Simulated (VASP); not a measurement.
# P in VASP: further runs

The runs below take P through single point, with PBE.

Everything below comes from runs of VASP 6.6.1. Logs are shortened: lines on timing, memory, paths and dates and some standing lists are left out, and cuts for length are marked.

## Step 1: The cell of the first run

The cell holds a slab with vacuum, 4 atoms: a = 3.154 Å, b = 33.294 Å, c = 4.753 Å, α = 90.00°, β = 90.00°, γ = 90.00°.

## Step 2: Single point, PBE (biaxial strain in the a-b plane: -4.5 %, then relaxed in part)

Input file INCAR:

```
PREC = Accurate
ENCUT = 520
EDIFF = 1E-7
ISMEAR = 0
SIGMA = 0.02
LREAL = False
LASPH = True
NELM = 100
ALGO = Normal
ISIF = 2
LWAVE = False
LCHARG = False
GGA = PE
NBANDS = 18
```

Input file KPOINTS:

```
Automatic mesh
0
Gamma
  8 1 6
```

Input file POSCAR:

```
P
1.0
    3.1544791341      0.0000000000      0.0000000000
    0.0000000000     33.2941313444      0.0000000000
    0.0000000000      0.0000000000      4.7526074173
P
4
Direct
    0.0000000000      0.9684485227      0.5905155529
    0.0000000000      0.0315514773      0.4094844471
    0.5000000000      0.0315514773      0.0905155529
    0.5000000000      0.9684485227      0.9094844471
```

Potentials or basis: VASP PAW PBE potentials, release 64 (P).

Run with:

```
cat potpaw_PBE.64/P/POTCAR > POTCAR
mpirun -np 1 vasp_std > vasp.out
```

OUTCAR:

```text
PREC = Accurate
   ENCUT = 520
   EDIFF = 1E-7
   ISMEAR = 0
   LREAL = False
   LASPH = True
   NELM = 100
   ISIF = 2
   GGA = PE

 ion  position               nearest neighbor table
   1  0.000  0.968  0.591-   4 2.19   4 2.19   2 2.27
   2  0.000  0.032  0.409-   3 2.19   3 2.19   1 2.27
   3  0.500  0.032  0.091-   2 2.19   2 2.19   4 2.27
   4  0.500  0.968  0.909-   1 2.19   1 2.19   3 2.27

  LATTYP: Found a simple orthorhombic cell.
 ALAT       =     3.1544791341
 B/A-ratio  =     1.5066219224
 C/A-ratio  =    10.5545574813

  Lattice vectors:

 A1 = (  -3.1544791341,   0.0000000000,   0.0000000000)
 A2 = (   0.0000000000,   0.0000000000,   4.7526074173)
 A3 = (   0.0000000000,  33.2941313444,   0.0000000000)

Analysis of symmetry for initial positions (statically):
=====================================================================
 Subroutine PRICEL returns:
 Original cell was already a primitive cell.

 Routine SETGRP: Setting up the symmetry group for a
 simple orthorhombic supercell.

 Subroutine GETGRP returns: Found  8 space group operations
 (whereof  4 operations were pure point group operations)
 out of a pool of  8 trial point group operations.

The static configuration has the point symmetry C_2h.
 The point group associated with its full space group is D_2h.

Analysis of symmetry for dynamics (positions and initial velocities):
=====================================================================
 Subroutine PRICEL returns:
 Original cell was already a primitive cell.

 Routine SETGRP: Setting up the symmetry group for a
 simple orthorhombic supercell.

 Subroutine GETGRP returns: Found  8 space group operations
 (whereof  4 operations were pure point group operations)
 out of a pool of  8 trial point group operations.

The dynamic configuration has the point symmetry C_2h.
 The point group associated with its full space group is D_2h.

 Subroutine INISYM returns: Found  8 space group operations
 (whereof  4 operations are pure point group operations),
 and found     1 'primitive' translations

----------------------------------------------------------------------------------------

                                     Primitive cell

  volume of cell :     499.1456

  direct lattice vectors                    reciprocal lattice vectors
     3.154479134  0.000000000  0.000000000     0.317009547  0.000000000  0.000000000
     0.000000000 33.294131344  0.000000000     0.000000000  0.030035323  0.000000000
     0.000000000  0.000000000  4.752607417     0.000000000  0.000000000  0.210410815

  length of vectors
     3.154479134 33.294131344  4.752607417     0.317009547  0.030035323  0.210410815

  position of ions in fractional coordinates (direct lattice)
     0.000000000  0.968448523  0.590515553
     0.000000000  0.031551477  0.409484447
     0.500000000  0.031551477  0.090515553
     0.500000000  0.968448523  0.909484447

  ion indices of the primitive-cell ions
   primitive index   ion index
                 1           1
                 2           2
                 3           3
                 4           4

----------------------------------------------------------------------------------------

 KPOINTS: Automatic mesh

Automatic generation of k-mesh.
 Grid dimensions read from file:
 generate k-points for:    8    1    6

 Generating k-lattice:

  Cartesian coordinates                     Fractional coordinates (reciprocal lattice)
     0.039626193  0.000000000  0.000000000     0.125000000  0.000000000  0.000000000
     0.000000000  0.030035323  0.000000000     0.000000000  1.000000000  0.000000000
     0.000000000  0.000000000  0.035068469     0.000000000  0.000000000  0.166666667

  Length of vectors
     0.039626193  0.030035323  0.035068469

  Shift w.r.t. Gamma in fractional coordinates (k-lattice)
     0.000000000  0.000000000  0.000000000

 Subroutine IBZKPT returns following result:
 ===========================================

 Found     20 irreducible k-points:

 Following reciprocal coordinates:
            Coordinates               Weight
  0.000000  0.000000  0.000000      1.000000
  0.125000  0.000000  0.000000      2.000000
  0.250000  0.000000  0.000000      2.000000
  0.375000  0.000000  0.000000      2.000000
  0.500000  0.000000  0.000000      1.000000
  0.000000  0.000000  0.166667      2.000000
[... 12 lines left out ...]
  0.375000  0.000000  0.500000      2.000000
  0.500000  0.000000  0.500000      1.000000
   k-points           NKPTS =     20   k-points in BZ     NKDIM =     20   number of bands    NBANDS=     18
   number of dos      NEDOS =    301   number of ions     NIONS =      4
   total plane-waves  NPLWV = 216000
   dimension x,y,z NGX =    24 NGY =  250 NGZ =   36
   dimension x,y,z NGXF=    48 NGYF=  500 NGZF=   72
   ions per type =               4
   NGX,Y,Z   is equivalent  to a cutoff of  12.65, 12.48, 12.59 a.u.
   NGXF,Y,Z  is equivalent  to a cutoff of  25.30, 24.97, 25.19 a.u.
 SYSTEM =  unknown system
   PREC   = accura    normal or accurate (medium, high low for compatibility)
   ISTART =      0    job   : 0-new  1-cont  2-samecut
   ICHARG =      2    charge: 1-file 2-atom 10-const
   ISPIN  =      1    spin polarized calculation?
   LNONCOLLINEAR =      F non collinear calculations
   LSORBIT =      F    spin-orbit coupling
   LASPH  =      T    aspherical Exc in radial PAW
   ENCUT  =  520.0 eV  38.22 Ry    6.18 a.u.   5.87 61.91  8.84*2*pi/ulx,y,z
   NELM   =    100;   NELMIN=  2; NELMDL= -5     # of ELM steps
   EDIFF  = 0.1E-06   stopping-criterion for ELM
   LREAL  =      F    real-space projection
   EDIFFG = 0.1E-05   stopping-criterion for IOM
   NSW    =      0    number of steps for IOM
   IBRION =     -1    ionic relax: 0-MD 1-quasi-New 2-CG
   NFREE  =      0    steps in history (QN), initial steepest desc. (CG)
   ISIF   =      2    stress and relaxation
   ISYM   =      2    0-nonsym 1-usesym 2-fastsym
   POTIM  = 0.5000    time-step for ionic-motion
   TEBEG  =    0.0;   TEEND  =   0.0 temperature during run
   PSTRESS=    0.0 pullay stress
   NELECT =      20.0000    total number of electrons
   NUPDOWN=      -1.0000    fix difference up-down
   EMIN   =  10.00;   EMAX   =-10.00  energy-range for DOS
   EFERMI =   0.00;   METHOD = LEGACY
   ISMEAR =     0;   SIGMA  =   0.02  broadening in eV -4-tet -1-fermi 0-gaus
   EFERMI_NEDOS =   21; number of points for ismear=-14 and -15
   IALGO  =     38    algorithm
   IMIX   =      4    mixing-type and parameters
     AMIX     =   0.40;   BMIX     =  1.00
     AMIX_MAG =   1.60;   BMIX_MAG =  1.00
  volume/ion in A,a.u.               =     124.79       842.10
  Fermi-wavevector in a.u.,A,eV,Ry     =   0.560199  1.058623  4.269821  0.313823
  Thomas-Fermi vector in A             =   1.595971
   LORBIT       =      0    0 simple, 1 ext, 2 COOP (PROOUT), +10 PAW based schemes
   GGA     = PE    functional components
   LHFCALC =     F    Hartree Fock is set to
   AEXX    =    0.0000 exact exchange contribution
   IVDW    =     0    specifies the selected vdW correction
   LEPSILON=     F    determine dielectric tensor
   LRPA    =     F    only Hartree local field effects (RPA)
 non-spin polarized calculation
 Gauss-broadening in eV      SIGMA  =   0.02
  energy-cutoff  :      520.00
  volume of cell :      499.15
 maximum number of plane-waves:     13536
 NGX is ok and might be reduce to    24

 number of electron      19.9999999 magnetization

 Free energy of the ion-electron system (eV)
  ---------------------------------------------------
  ext. energy  EPLUGINS =         0.00000000
  ---------------------------------------------------
  free energy    TOTEN  =       -21.37067593 eV

  energy without entropy =      -21.37067593  energy(sigma->0) =      -21.37067593

 E-fermi :  -3.3294     XC(G=0):  -1.8492

 val. band max:       -3.4477293957   @ k =   0.1250   0.0000   0.0000
 cond. band min:      -2.6399223978   @ k =   0.0000   0.0000   0.0000
 fundamental gap:      0.8078069979
 Fermi energy:        -3.3293608871

 k-point     1 :       0.0000    0.0000    0.0000
  band No.  band energies     occupation
      1     -18.4755      2.00000
      2     -16.1652      2.00000
      3     -12.6932      2.00000
      4      -9.1940      2.00000
      5      -8.3263      2.00000
      6      -8.0279      2.00000
[... 10 lines left out ...]
     17       1.7328      0.00000
     18       1.8776      0.00000

 k-point     2 :       0.1250    0.0000    0.0000
  band No.  band energies     occupation
      1     -18.2695      2.00000
      2     -15.9516      2.00000
      3     -12.6841      2.00000
      4      -9.0371      2.00000
      5      -8.3377      2.00000
      6      -7.8450      2.00000
[... 10 lines left out ...]
     17       1.9684      0.00000
     18       1.9747      0.00000

 k-point     3 :       0.2500    0.0000    0.0000
  band No.  band energies     occupation
      1     -17.6582      2.00000
      2     -15.3140      2.00000
      3     -12.9208      2.00000
      4      -9.1727      2.00000
      5      -8.7328      2.00000
      6      -8.6179      2.00000
[... 10 lines left out ...]
     17       2.1396      0.00000
     18       2.6741      0.00000

 k-point     4 :       0.3750    0.0000    0.0000
  band No.  band energies     occupation
      1     -16.6660      2.00000
      2     -14.2622      2.00000
      3     -13.9294      2.00000
      4     -11.0401      2.00000
      5      -9.0380      2.00000
      6      -8.2160      2.00000
[... 291 lines left out ...]
      4     -11.6412      2.00000
      5      -8.6327      2.00000
      6      -8.6327      2.00000
[... 10 lines left out ...]
     17       3.1137      0.00000
     18       3.1137      0.00000

 k-point    19 :       0.3750    0.0000    0.5000
  band No.  band energies     occupation
      1     -15.7487      2.00000
      2     -15.7487      2.00000
      3     -12.3521      2.00000
      4     -12.3521      2.00000
      5      -9.0494      2.00000
      6      -9.0494      2.00000
[... 10 lines left out ...]
     17       3.1207      0.00000
     18       3.1207      0.00000

 k-point    20 :       0.5000    0.0000    0.5000
  band No.  band energies     occupation
      1     -15.0310      2.00000
      2     -15.0310      2.00000
      3     -13.2125      2.00000
      4     -13.2125      2.00000
      5      -8.3735      2.00000
      6      -8.3735      2.00000
[... 10 lines left out ...]
     17       3.2060      0.00000
     18       3.2060      0.00000

------------------------ aborting loop because EDIFF is reached ----------------------------------------

  FORCE on cell =-STRESS in cart. coord.  units (eV):
  Direction    XX          YY          ZZ          XY          YZ          ZX
  --------------------------------------------------------------------------------------
  -------------------------------------------------------------------------------------
  Total        4.3964685     -0.1656162     -0.2006849      0.0000000      0.0000000      0.0000000
  in kB       14.1119575     -0.5316014     -0.6441662      0.0000000      0.0000000      0.0000000
  external PRESSURE =       4.3120633 kB  Pullay stress =       0.0000000 kB

 VOLUME and BASIS-vectors are now :
 -----------------------------------------------------------------------------
  energy-cutoff  :      520.00
  volume of cell :      499.15
      direct lattice vectors                 reciprocal lattice vectors
     3.154479134  0.000000000  0.000000000     0.317009547  0.000000000  0.000000000
     0.000000000 33.294131344  0.000000000     0.000000000  0.030035323  0.000000000
     0.000000000  0.000000000  4.752607417     0.000000000  0.000000000  0.210410815

 POSITION                                       TOTAL-FORCE (eV/Angst)
 -----------------------------------------------------------------------------------
      0.00000     32.24365      2.80649         0.000000      0.036121      0.041631
      0.00000      1.05048      1.94612         0.000000     -0.036121     -0.041631
      1.57724      1.05048      0.43018        -0.000000     -0.036121      0.041631
      1.57724     32.24365      4.32242         0.000000      0.036121     -0.041631
 -----------------------------------------------------------------------------------
    total drift:                               -0.000000      0.000000     -0.000000

  FREE ENERGIE OF THE ION-ELECTRON SYSTEM (eV)
  ---------------------------------------------------
  free  energy   TOTEN  =       -21.3706759334 eV

  energy  without entropy=      -21.3706759334  energy(sigma->0) =      -21.37067593
```

It took 3 min on 1 thread of Intel Xeon Platinum 8488C (Sapphire Rapids), shared host; peak memory 0.53 GiB.

What came out:

```yaml
Free_energy: -21.3707 eV
Largest_force: 0.055 eV/Å
Band_gap_on_the_k_mesh: 0.81 eV (least direct gap 0.82 eV)
```

Forces in eV/Å, atoms in the order of the input:
```
P    0.000  0.036  0.042
P    0.000 -0.036 -0.042
P    0.000 -0.036  0.042
P    0.000  0.036 -0.042
```

Caveat: the cell differs from its parent crystal (biaxial strain in the a-b plane: -4.5 %, then relaxed in part); there is no dipole correction, which matters where the two faces differ.

## Step 3: Single point, PBE (biaxial strain in the a-b plane: -4.5 %)

Input file INCAR:

```
SYSTEM = P
PREC = Accurate
ENCUT = 520
EDIFF = 1E-7
ISMEAR = 0
SIGMA = 0.02
LREAL = .FALSE.
LASPH = .TRUE.
NELM = 100
ALGO = Normal
ISIF = 2
LWAVE = .FALSE.
LCHARG = .FALSE.
GGA = PE
NBANDS = 18
```

Input file KPOINTS:

```
Automatic mesh
0
G
  8 1 6
  0 0 0
```

Input file POSCAR:

```
P
1.0
    3.1544791341      0.0000000000      0.0000000000
    0.0000000000     33.2941313444      0.0000000000
    0.0000000000      0.0000000000      4.7601136158
P
4
Direct
    0.0000000000      0.9689277472      0.5900402233
    0.0000000000      0.0310722528      0.4099597767
    0.5000000000      0.0310722528      0.0900402233
    0.5000000000      0.9689277472      0.9099597767
```

Potentials or basis: VASP PAW PBE potentials, release 64 (P).

Run with:

```
cat potpaw_PBE.64/P/POTCAR > POTCAR
mpirun -np 1 vasp_std > vasp.out
```

Wall time 2.8 min (1 thread of Intel Xeon Platinum 8488C (Sapphire Rapids), shared host); peak memory 0.53 GiB.

The run converged. Its results:

```
Free energy            : -21.3643 eV
Largest force          : 0.267 eV/Å
Band gap on the k mesh : 0.98 eV (least direct gap 1.00 eV)
```

Forces on the atoms (eV/Å):
```
P    0.000 -0.201  0.175
P    0.000  0.201 -0.175
P    0.000  0.201  0.175
P    0.000 -0.201 -0.175
```

Levels at points of the mesh, in eV from the valence-band top:
```csv
k point,band 8,band 9,band 10,band 11,band 12,band 13
"(0.00, 0.00, 0.00)",-1.69,-0.98,-0.01,0.98,2.47,3.60
"(0.50, 0.00, 0.00)",-2.65,-1.79,-1.79,1.16,1.16,2.25
"(0.00, 0.00, 0.50)",-1.80,-1.45,-1.45,2.94,2.94,3.74
"(0.50, 0.00, 0.50)",-4.39,-0.87,-0.87,2.54,2.54,3.46
```

Caveat: the cell differs from its parent crystal (biaxial strain in the a-b plane: -4.5 %); there is no dipole correction, which matters where the two faces differ.

[end of part 1 of 3]
